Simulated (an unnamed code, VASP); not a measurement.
# One calculation of Fe, two programs

```
Fe
1.0
    -2.83300    2.83300    2.83300
     0.00000    0.00000    2.83300
     0.00000    2.83300    0.00000
Fe
2
Cartesian
  0.0000 0.0000 0.0000
  -1.4165 1.4165 1.4165
```

Alike in both runs: task single point; functional PBE; k mesh 4 × 8 × 8; occupations fermi-dirac, width 0.1 eV; collinear spin.

```csv
,VASP,unnamed code
version,VASP 6.6.1,unnamed-code development build
potentials or method,"VASP PAW PBE potentials, release 64 (Fe), cutoff 600 eV","all-electron full-potential LAPW, scalar-relativistic"
```

The unnamed code gave:

```
pressure (GPa)                                                : -1.0
net moment per atom (μB)                                      : 2.11
size of the moment on the site where the two differ most (μB) : 2.17
```

Problem. Estimate VASP's values.

Solution. Pressure (GPa): -0.3; net moment per atom (μB): 2.16; size of the moment on the site where the two differ most (μB): 2.16.

Site moments also hang on the region over which each program counts them. The unnamed code ran all-electron here, and VASP with PAW potentials.

The k mesh is coarse, so the values compare programs but aren't converged.
